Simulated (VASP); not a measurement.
Wanted: the native input for a VASP 6.6.1 run.

```
Task                   : single point
Functional             : PBEsol
Potentials or basis    : VASP PAW PBE potentials, release 64 (Sr_sv)
Cutoff                 : 520 eV
k mesh                 : 13 × 13 × 7
Occupations            : fermi-dirac, width 0.05 eV
Spin                   : no spin polarisation
Dipole correction      : no
Further INCAR settings : ALGO = Normal; EDIFF = 1e-07; NBANDS = 17
```

The structure of Sr lies in POSCAR:

```
Sr
1.0
    3.3226450931      0.0000000000      0.0000000000
   -1.6613225465      2.8774950583      0.0000000000
    0.0000000000      0.0000000000      5.3541264760
Sr
2
Direct
    0.3333333333      0.6666666667      0.2500000000
    0.6666666667      0.3333333333      0.7500000000
```

This isn't the form of Sr at room conditions, which is fcc.

These files were run (other wordings do the same):

INCAR

```
SYSTEM = Sr
PREC = Accurate ; ENCUT = 520
EDIFF = 1E-7 ; ISMEAR = -1
SIGMA = 0.05 ; LREAL = .False.
LASPH = .True. ; NELM = 100
ALGO = Normal ; ISIF = 2
LWAVE = .False. ; LCHARG = .False.
GGA = PS ; NBANDS = 17
```

KPOINTS

```
Automatic mesh
0
Gamma
  13 13 7
  0 0 0
```

Potentials or basis: VASP PAW PBE potentials, release 64 (Sr_sv).

Run with:

```sh
$ cat potpaw_PBE.64/Sr_sv/POTCAR > POTCAR
$ mpirun -np 1 vasp_std > vasp.out
```

It gave:

The pressure is 23.3 GPa. The band gap on the k mesh is zero (bands 10 and 11 overlap by 1.19 eV).

Caveat: the cell stands under pressure; the PAW data sets were made with another functional, which shifts forces and pressure a little.

Wall time 60 s on 1 thread of Intel Xeon 8481C (shared host), peak memory 0.22 GiB.
